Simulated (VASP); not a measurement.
# SiO2 (P3_221) in VASP: relaxation of cell and atoms with PBE+D3(BJ)

Aim: the relaxation of cell and atoms of SiO2 with PBE+D3(BJ).

All numbers are computed with VASP 6.6.1; they aren't measurements. Logs are shortened: lines on timing, memory, paths and dates and some standing lists are left out, and cuts for length are marked.

### Step 1. The cell of the first run

It takes space group P3_221 (No. 154, trigonal). Conventional cell: a = 4.918 Å, b = 4.918 Å, c = 5.416 Å, α = 90.00°, β = 90.00°, γ = 120.00°. Within 2.2 Å of Si (site symmetry 2) lie 4 O at 1.62 to 1.63 Å. O (site symmetry 1) has 2 Si at 1.62 to 1.63 Å within 2.2 Å.

### Step 2. Relaxation of cell and atoms, PBE+D3(BJ)

INCAR reads:

```
ALGO = Normal ; EDIFF = 1E-7
EDIFFG = -0.005 ; ENCUT = 600
GGA = PE ; IBRION = 2
ISIF = 3 ; ISMEAR = 0
IVDW = 12 ; LASPH = True
LCHARG = False ; LREAL = False
LWAVE = False ; NELM = 100
NSW = 100 ; PREC = Accurate
SIGMA = 0.02
```

KPOINTS reads:

```
k-points
0
Gamma
  6 6 4
```

POSCAR reads:

```
SiO2
1.0
    4.9178131203      0.0000000000      0.0000000000
   -2.4589065601      4.2589510933      0.0000000000
    0.0000000000      0.0000000000      5.4163412000
Si O
3 6
Direct
    0.4663932576      0.0000000000      0.6666666667
    0.0000000000      0.4663932576      0.3333333333
    0.5336067424      0.5336067424      0.0000000000
    0.2735476522      0.4101543963      0.2201724531
    0.5898456037     -0.1366067441      0.8868391198
    1.1366067441      0.7264523478      0.5535057865
    0.4101543963      0.2735476522      0.7798275469
   -0.1366067441      0.5898456037      0.1131608802
    0.7264523478      1.1366067441      0.4464942135
```

Potentials or basis: VASP PAW PBE potentials, release 64 (Si, O).

Run with:

```console
$ cat potpaw_PBE.64/Si/POTCAR potpaw_PBE.64/O/POTCAR > POTCAR
$ mpirun -np 1 vasp_std > vasp.out
```

OUTCAR:

```text
EDIFF = 1E-7
   EDIFFG = -0.005
   ENCUT = 600
   GGA = PE
   IBRION = 2
   ISIF = 3
   ISMEAR = 0
   IVDW = 12
   LASPH = True
   LREAL = False
   NELM = 100
   NSW = 100
   PREC = Accurate
 IVDW          = 12

 ion  position               nearest neighbor table
   1  0.466  0.000  0.667-   7 1.62   6 1.62   5 1.63   9 1.63   3 3.06   3 3.06   2 3.06   2 3.06

   2  0.000  0.466  0.333-   4 1.62   9 1.62   8 1.63   6 1.63   3 3.06   3 3.06   1 3.06   1 3.06

   3  0.534  0.534  0.000-   8 1.62   5 1.62   4 1.63   7 1.63   2 3.06   2 3.06   1 3.06   1 3.06

   4  0.274  0.410  0.220-   2 1.62   3 1.63
   5  0.590  0.863  0.887-   3 1.62   1 1.63
   6  0.137  0.726  0.554-   1 1.62   2 1.63
   7  0.410  0.274  0.780-   1 1.62   3 1.63
   8  0.863  0.590  0.113-   3 1.62   2 1.63
   9  0.726  0.137  0.446-   2 1.62   1 1.63

  LATTYP: Found a hexagonal cell.
 ALAT       =     4.9178131203
 C/A-ratio  =     1.1013719040

  Lattice vectors:

 A1 = (   4.9178131203,   0.0000000000,   0.0000000000)
 A2 = (  -2.4589065601,   4.2589510933,   0.0000000000)
 A3 = (   0.0000000000,   0.0000000000,   5.4163412000)

Analysis of symmetry for initial positions (statically):
=====================================================================
 Subroutine PRICEL returns:
 Original cell was already a primitive cell.

 Routine SETGRP: Setting up the symmetry group for a
 hexagonal supercell.

 Subroutine GETGRP returns: Found  6 space group operations
 (whereof  2 operations were pure point group operations)
 out of a pool of 24 trial point group operations.

The static configuration has the point symmetry C_2 .
 The point group associated with its full space group is D_3 .

Analysis of symmetry for dynamics (positions and initial velocities):
=====================================================================
 Subroutine PRICEL returns:
 Original cell was already a primitive cell.

 Routine SETGRP: Setting up the symmetry group for a
 hexagonal supercell.

 Subroutine GETGRP returns: Found  6 space group operations
 (whereof  2 operations were pure point group operations)
 out of a pool of 24 trial point group operations.

The dynamic configuration has the point symmetry C_2 .
 The point group associated with its full space group is D_3 .

 Subroutine INISYM returns: Found  6 space group operations
 (whereof  2 operations are pure point group operations),
 and found     1 'primitive' translations

----------------------------------------------------------------------------------------

                                     Primitive cell

  volume of cell :     113.4438

  direct lattice vectors                    reciprocal lattice vectors
     4.917813120  0.000000000  0.000000000     0.203342416  0.117399798  0.000000000
    -2.458906560  4.258951093  0.000000000     0.000000000  0.234799597  0.000000000
     0.000000000  0.000000000  5.416341200     0.000000000  0.000000000  0.184626478

  length of vectors
     4.917813120  4.917813120  5.416341200     0.234799597  0.234799597  0.184626478

  position of ions in fractional coordinates (direct lattice)
     0.466393258  0.000000000  0.666666667
     1.000000000  0.466393258  0.333333333
     0.533606742  0.533606742  0.000000000
     0.273547652  0.410154396  0.220172453
     0.589845604  0.863393256  0.886839120
     0.136606744  0.726452348  0.553505786
     0.410154396  0.273547652  0.779827547
     0.863393256  0.589845604  0.113160880
     0.726452348  0.136606744  0.446494214

  ion indices of the primitive-cell ions
   primitive index   ion index
                 1           1
                 2           2
                 3           3
                 4           4
                 5           5
                 6           6
                 7           7
                 8           8
                 9           9

----------------------------------------------------------------------------------------

 KPOINTS: k-points

Automatic generation of k-mesh.
 Grid dimensions read from file:
 generate k-points for:    6    6    4

 Generating k-lattice:

  Cartesian coordinates                     Fractional coordinates (reciprocal lattice)
     0.033890403  0.019566633  0.000000000     0.166666667  0.000000000  0.000000000
     0.000000000  0.039133266  0.000000000     0.000000000  0.166666667  0.000000000
     0.000000000  0.000000000  0.046156620     0.000000000  0.000000000  0.250000000

  Length of vectors
     0.039133266  0.039133266  0.046156620

  Shift w.r.t. Gamma in fractional coordinates (k-lattice)
     0.000000000  0.000000000  0.000000000

 Subroutine IBZKPT returns following result:
 ===========================================

 Found     24 irreducible k-points:

 Following reciprocal coordinates:
            Coordinates               Weight
  0.000000  0.000000  0.000000      1.000000
  0.166667 -0.000000  0.000000      6.000000
  0.333333 -0.000000  0.000000      6.000000
  0.500000 -0.000000  0.000000      3.000000
  0.166667  0.166667  0.000000      6.000000
  0.333333  0.166667  0.000000     12.000000
[... 16 lines left out ...]
  0.333333  0.166667  0.500000     12.000000
  0.333333  0.333333  0.500000      2.000000
   k-points           NKPTS =     24   k-points in BZ     NKDIM =     24   number of bands    NBANDS=     29
   number of dos      NEDOS =    301   number of ions     NIONS =      9
   total plane-waves  NPLWV =  76800
   dimension x,y,z NGX =    40 NGY =   40 NGZ =   48
   dimension x,y,z NGXF=    80 NGYF=   80 NGZF=   96
   ions per type =               3   6
   NGX,Y,Z   is equivalent  to a cutoff of  13.52, 13.52, 14.73 a.u.
   NGXF,Y,Z  is equivalent  to a cutoff of  27.04, 27.04, 29.47 a.u.
 SYSTEM =  unknown system
   PREC   = accura    normal or accurate (medium, high low for compatibility)
   ISTART =      0    job   : 0-new  1-cont  2-samecut
   ICHARG =      2    charge: 1-file 2-atom 10-const
   ISPIN  =      1    spin polarized calculation?
   LNONCOLLINEAR =      F non collinear calculations
   LSORBIT =      F    spin-orbit coupling
   LASPH  =      T    aspherical Exc in radial PAW
   ENCUT  =  600.0 eV  44.10 Ry    6.64 a.u.   9.82  9.82 10.82*2*pi/ulx,y,z
   NELM   =    100;   NELMIN=  2; NELMDL= -5     # of ELM steps
   EDIFF  = 0.1E-06   stopping-criterion for ELM
   LREAL  =      F    real-space projection
   EDIFFG = -.5E-02   stopping-criterion for IOM
   NSW    =    100    number of steps for IOM
   IBRION =      2    ionic relax: 0-MD 1-quasi-New 2-CG
   NFREE  =      1    steps in history (QN), initial steepest desc. (CG)
   ISIF   =      3    stress and relaxation
   ISYM   =      2    0-nonsym 1-usesym 2-fastsym
   POTIM  = 0.5000    time-step for ionic-motion
   TEBEG  =    0.0;   TEEND  =   0.0 temperature during run
   PSTRESS=    0.0 pullay stress
   NELECT =      48.0000    total number of electrons
   NUPDOWN=      -1.0000    fix difference up-down
   EMIN   =  10.00;   EMAX   =-10.00  energy-range for DOS
   EFERMI =   0.00;   METHOD = LEGACY
   ISMEAR =     0;   SIGMA  =   0.02  broadening in eV -4-tet -1-fermi 0-gaus
   EFERMI_NEDOS =   21; number of points for ismear=-14 and -15
   IALGO  =     38    algorithm
   IMIX   =      4    mixing-type and parameters
     AMIX     =   0.40;   BMIX     =  1.00
     AMIX_MAG =   1.60;   BMIX_MAG =  1.00
  volume/ion in A,a.u.               =      12.60        85.06
  Fermi-wavevector in a.u.,A,eV,Ry     =   1.229028  2.322526 20.551725  1.510509
  Thomas-Fermi vector in A             =   2.363931
   LORBIT       =      0    0 simple, 1 ext, 2 COOP (PROOUT), +10 PAW based schemes
   GGA     = PE    functional components
   LHFCALC =     F    Hartree Fock is set to
   AEXX    =    0.0000 exact exchange contribution
   IVDW    =    12    specifies the selected vdW correction
   LEPSILON=     F    determine dielectric tensor
   LRPA    =     F    only Hartree local field effects (RPA)
 conjugate gradient relaxation of ions
 non-spin polarized calculation
 Gauss-broadening in eV      SIGMA  =   0.02
  energy-cutoff  :      600.00
  volume of cell :      113.44
 maximum number of plane-waves:      3803
 NGX is ok and might be reduce to    40
   NGX = 19   NGY = 19   NGZ = 21

--------------------------------------- Ionic step        1  -------------------------------------------

 number of electron      47.9999986 magnetization

 Free energy of the ion-electron system (eV)
  ---------------------------------------------------
  ext. energy  EPLUGINS =         0.00000000
  ---------------------------------------------------
  free energy    TOTEN  =       -71.10986880 eV

  energy without entropy =      -71.10986880  energy(sigma->0) =      -71.10986880

------------------------ aborting loop because EDIFF is reached ----------------------------------------

 Edisp (eV)   -1.28422

 E8    (eV) :    -0.4358

  FORCE on cell =-STRESS in cart. coord.  units (eV):
  Direction    XX          YY          ZZ          XY          YZ          ZX
  --------------------------------------------------------------------------------------
  -------------------------------------------------------------------------------------
  Total      -0.01234    -0.01234     0.03889    -0.00000     0.00000    -0.00000
  in kB      -0.17422    -0.17422     0.54919    -0.00000     0.00000    -0.00000
  external pressure =        0.07 kB  Pullay stress =        0.00 kB

 VOLUME and BASIS-vectors are now :
 -----------------------------------------------------------------------------
  energy-cutoff  :      600.00
  volume of cell :      113.44
      direct lattice vectors                 reciprocal lattice vectors
     4.917813120  0.000000000  0.000000000     0.203342416  0.117399798  0.000000000
    -2.458906560  4.258951093  0.000000000     0.000000000  0.234799597  0.000000000
     0.000000000  0.000000000  5.416341200     0.000000000  0.000000000  0.184626478
[... 236 lines left out ...]
 POSITION                                       TOTAL-FORCE (eV/Angst)
 -----------------------------------------------------------------------------------
     -0.16753      4.25770      3.61404         0.002095     -0.000000      0.000000
      3.77105      1.98376      1.80702        -0.001048      0.001815      0.000000
      1.31286      2.27394      0.00000        -0.001048     -0.001815      0.000000
      0.33800      1.74729      1.19252         0.003560     -0.002261      0.002908
      0.77599      3.67678      4.80655         0.000178      0.004214      0.002908
     -1.11399      3.09134      2.99953        -0.003738     -0.001953      0.002908
      1.34420      1.16636      4.22854        -0.003738      0.001953     -0.002908
      2.79619      2.51041      0.61450         0.003560      0.002261     -0.002908
      3.23417      0.58093      2.42152         0.000178     -0.004214     -0.002908
 -----------------------------------------------------------------------------------
    total drift:                               -0.000001     -0.000002      0.000000

  FREE ENERGIE OF THE ION-ELECTRON SYSTEM (eV)
  ---------------------------------------------------
  free  energy   TOTEN  =       -72.3942931218 eV

  energy  without entropy=      -72.3942931218  energy(sigma->0) =      -72.39429312

--------------------------------------- Ionic step        7  -------------------------------------------

 number of electron      47.9999984 magnetization

 Free energy of the ion-electron system (eV)
  ---------------------------------------------------
  ext. energy  EPLUGINS =         0.00000000
  ---------------------------------------------------
  free energy    TOTEN  =       -71.11053036 eV

  energy without entropy =      -71.11053036  energy(sigma->0) =      -71.11053036

 E-fermi :   1.2140     XC(G=0):  -9.2336

 val. band max:        1.0805593764   @ k =   0.3333   0.3333   0.0000
 cond. band min:       6.9199518789   @ k =   0.0000   0.0000   0.0000
 fundamental gap:      5.8393925025
 Fermi energy:         1.2140497422

 k-point     1 :       0.0000    0.0000    0.0000
  band No.  band energies     occupation
      1     -18.2356      2.00000
      2     -16.7373      2.00000
      3     -16.7373      2.00000
      4     -16.0893      2.00000
      5     -16.0893      2.00000
      6     -16.0861      2.00000
[... 783 lines left out ...]
 POSITION                                       TOTAL-FORCE (eV/Angst)
 -----------------------------------------------------------------------------------
      2.29050     -0.00000      3.61464         0.001179     -0.000000     -0.000000
     -1.14525      1.98363      1.80732        -0.000590      0.001021     -0.000000
      1.31277      2.27379      0.00000        -0.000590     -0.001021     -0.000000
      0.33819      1.74707      1.19285         0.002709     -0.000543      0.001482
      0.77592      3.67676      4.80749        -0.000884      0.002617      0.001482
     -1.11411      3.09099      3.00017        -0.001825     -0.002075      0.001482
      1.34391      1.16642      4.22911        -0.001825      0.002075     -0.001482
      2.79621      2.51034      0.61447         0.002709      0.000543     -0.001482
      3.23393      0.58065      2.42179        -0.000884     -0.002617     -0.001482
 -----------------------------------------------------------------------------------
    total drift:                               -0.000001     -0.000002      0.000000

  FREE ENERGIE OF THE ION-ELECTRON SYSTEM (eV)
  ---------------------------------------------------
  free  energy   TOTEN  =       -72.3943031361 eV

  energy  without entropy=      -72.3943031361  energy(sigma->0) =      -72.39430314

 reached required accuracy - stopping structural energy minimisation
```

It took 7.2 min on 1 thread of Intel Xeon 8259CL, shared host; peak memory 0.32 GiB.

Results:

- Free energy: -72.3943 eV
- Relaxed volume: 12.61 Å³/atom
- Relaxed cell: a = 4.916 Å, b = 4.916 Å, c = 5.422 Å, α = 90.00°, β = 90.00°, γ = 120.00°
- Space group after relaxing (to 0.1 Å): P3_221 (No. 154)
- Energy gained by relaxing: 0.0 meV/atom
- Ionic steps: 7
- Pressure after relaxing: 0.0 GPa
- Largest force after relaxing: 0.003 eV/Å
- Band gap on the k mesh: 5.84 eV (least direct gap 6.12 eV)
- Dispersion energy per atom: -0.143 eV

Forces in eV/Å, atoms in the order of the input:
```
Si   0.001  0.000  0.000
Si  -0.001  0.001  0.000
Si  -0.001 -0.001  0.000
O    0.003 -0.001  0.001
O   -0.001  0.003  0.001
O   -0.002 -0.002  0.001
O   -0.002  0.002 -0.001
O    0.003  0.001 -0.001
O   -0.001 -0.003 -0.001
```

The path:
| step | energy change (eV) | largest force (eV/Å) | pressure (GPa) | volume (Å³) |
| --- | --- | --- | --- | --- |
| 1 | 0.0000 | 0.0237 | 0.01 | 113.44 |
| 2 | -0.0001 | 0.0388 | 0.01 | 113.45 |
| 3 | -0.0001 | 0.0362 | 0.01 | 113.45 |
| 4 | -0.0001 | 0.0241 | 0.01 | 113.46 |
| 5 | -0.0002 | 0.0061 | 0.00 | 113.47 |
| 6 | -0.0002 | 0.0051 | -0.01 | 113.48 |
| 7 | -0.0002 | 0.0031 | -0.04 | 113.48 |

Final structure:
```yaml
crystal:
  lattice:
    - [4.91604, 0.00000, 0.00000]
    - [-2.45802, 4.25741, 0.00000]
    - [0.00000, 0.00000, 5.42196]
  atoms:
    - { symbol: Si, position: [0.46592, 0.00000, 0.66667] }
    - { symbol: Si, position: [0.00000, 0.46592, 0.33333] }
    - { symbol: Si, position: [0.53408, 0.53408, 0.00000] }
    - { symbol: O, position: [0.27397, 0.41036, 0.22000] }
    - { symbol: O, position: [0.58964, 0.86361, 0.88667] }
    - { symbol: O, position: [0.13639, 0.72603, 0.55334] }
    - { symbol: O, position: [0.41036, 0.27397, 0.78000] }
    - { symbol: O, position: [0.86361, 0.58964, 0.11333] }
    - { symbol: O, position: [0.72603, 0.13639, 0.44666] }
```

Levels at points of the mesh, in eV from the valence-band top:
| k point | band 22 | band 23 | band 24 | band 25 | band 26 | band 27 |
| --- | --- | --- | --- | --- | --- | --- |
| (0.00, 0.00, 0.00) | -0.80 | -0.28 | -0.28 | 5.84 | 9.19 | 9.19 |
| (0.50, 0.00, 0.00) | -0.71 | -0.27 | -0.05 | 8.10 | 8.87 | 9.47 |
| (0.00, 0.00, 0.50) | -0.28 | -0.28 | -0.07 | 7.81 | 7.81 | 9.04 |
| (0.50, 0.00, 0.50) | -0.86 | -0.57 | -0.16 | 8.61 | 9.16 | 9.56 |

A k mesh can miss the band edges. PBE gaps usually lie below the measured ones, often by a third to a half.
